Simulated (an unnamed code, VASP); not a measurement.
## One calculation of Se, two programs

```
Se
1.0
     3.94694    0.00000    0.00000
    -1.97347    3.41815    0.00000
     0.00000    0.00000    5.11898
Se
3
Direct
  0.25537 0.00000 0.33333
  0.00000 0.25537 0.66667
  0.74463 0.74463 0.00000
```

Alike in both runs: functional LDA; k mesh 12 × 12 × 8; occupations gaussian, width 0.02 eV; no spin polarisation.

The unnamed code relaxed the structure, and its values are those at the end. VASP's run is a single point on that final structure, the one shown.

|  | VASP | unnamed code |
| --- | --- | --- |
| version | VASP 6.6.1 | unnamed code |
| potentials or method | VASP PAW LDA potentials, release 64 (Se) | scalar-relativistic, plane waves, PAW |
| plane-wave cutoff (eV) | 520 | 420 |
| valence electrons in the cell | 18 | 48 |

|  | VASP | unnamed code | unnamed code less VASP |
| --- | --- | --- | --- |
| gap on the k mesh at the Fermi level (eV) | 0.28 | 0.29 | +0.009 |
| least direct gap on the mesh (eV) | 0.28 | 0.29 | +0.009 |
| pressure (GPa) | 0.2 | 0.0 | -0.25 |
| rms of the force components (eV/Å) | 0.022 | 0.000 | -0.0211 |

The unnamed code warns that its potentials were made for another functional, while VASP's fit it. LDA's correlation is that of Perdew and Zunger in VASP and of Perdew and Wang (1992) in the unnamed code. VASP's potentials hold 18 valence electrons a cell and the unnamed code's 48, so a difference there can come from the potentials and not from the codes.

Run times:

- unnamed code: 207 s of wall time on 2 threads of an Intel Xeon at 2.6 GHz (Ice Lake), started by `dft run input.yaml --threads 2 --pin off --max-ram 6144MiB --backend cpu --events-out ev --progress --plain --runs-dir out`.

Each time is that of a single run on a host shared with other jobs, which can slow it. The unnamed code's time covers its whole relaxation, of 8 steps. The unnamed code was a development build.
